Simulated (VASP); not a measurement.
Set up this calculation in VASP 6.6.1, as the native input.

```
Task                   : single point
Functional             : PBE
Potentials or basis    : VASP PAW PBE potentials, release 64 (C, Al)
Cutoff                 : 520 eV
k mesh                 : 1 × 1 × 1
Occupations            : fermi-dirac, width 0.02 eV
Spin                   : collinear spin, zero start
Starting moments       : [0.0, 0.0, 0.0, 0.0, 0.0, 0.0, 0.0, 0.0, 0.0, 0.0, 0.0, 0.0, 0.0, 0.0, 0.0, 0.0, 0.0, 0.0, 0.0] μB
Dipole correction      : no
Further INCAR settings : ALGO = Normal; EDIFF = 1e-06; NBANDS = 56; NELMDL = -8
```

The structure of AlC18 lies in POSCAR:

```
AlC18
1.0
    7.3980000000      0.0000000000      0.0000000000
   -3.6990000000      6.4068560000      0.0000000000
    0.0000000000      0.0000000000     11.0000000000
C Al
18 1
Direct
   -0.0030298999     -0.0068884020      0.0903338182
    0.2189806878      0.1040941142      0.0905191818
   -0.0037874532      0.3268403410      0.0905717273
    0.2178938538      0.4368885456      0.0903413636
   -0.0037586435      0.6585643567      0.0904000909
    0.2179047828      0.7702242722      0.0903157273
    0.3290196837     -0.0075445741      0.0903502727
    0.5506991895      0.1040991088      0.0905048182
    0.3290105998      0.3257708617      0.0903268182
    0.5506744751      0.4357636569      0.0903410909
    0.3279058018      0.6585604546      0.0903835455
    0.5499382915      0.7695965072      0.0901167273
    0.6617316338     -0.0068816905      0.0903100000
    0.8852105662      0.1048339466      0.0904140909
    0.6623474323      0.3257716421      0.0903258182
    0.8845816644      0.4368883896      0.0903448182
    0.6616992103      0.6578090720      0.0900412727
    0.8852480493      0.7696007215      0.0901426364
    0.7708754591      0.8767679498      0.2802799091
```

The input as run:

INCAR

```
SYSTEM = AlC18
  ALGO = Normal
  EDIFF = 1E-6
  ENCUT = 520
  GGA = PE
  GGA_COMPAT = .FALSE.
  ISIF = 2
  ISMEAR = -1
  ISPIN = 2
  LASPH = .TRUE.
  LCHARG = .FALSE.
  LORBIT = 11
  LREAL = .FALSE.
  LWAVE = .FALSE.
  MAGMOM = 0 0 0 0 0 0 0 0 0 0 0 0 0 0 0 0 0 0 0
  NBANDS = 56
  NELM = 200
  NELMDL = -8
  PREC = Accurate
  SIGMA = 0.02
```

KPOINTS

```
k-points
0
G
  1 1 1
  0 0 0
```

Potentials or basis: VASP PAW PBE potentials, release 64 (C, Al).

Run with:

```bash
$ cat potpaw_PBE.64/C/POTCAR potpaw_PBE.64/Al/POTCAR > POTCAR
$ mpirun -np 1 vasp_gam > vasp.out
```

It gave:

```yaml
Largest_force: 2.041 eV/Å
Net_moment: 0.00 μB per cell
Valence_electrons_inside_the_program's_atomic_spheres: C 2.65, 2.67, 2.66 (each value once); Al 0.76
```

Caveat: the k points lie up to 0.98 Å⁻¹ apart, too coarse for converged energies, forces and pressures; there is no dipole correction, which matters where the two faces differ; no moment was typed at the start, so none could form.

It took 5.8 min on 1 thread of Intel Xeon 8481C (shared host), peak memory 0.76 GiB.
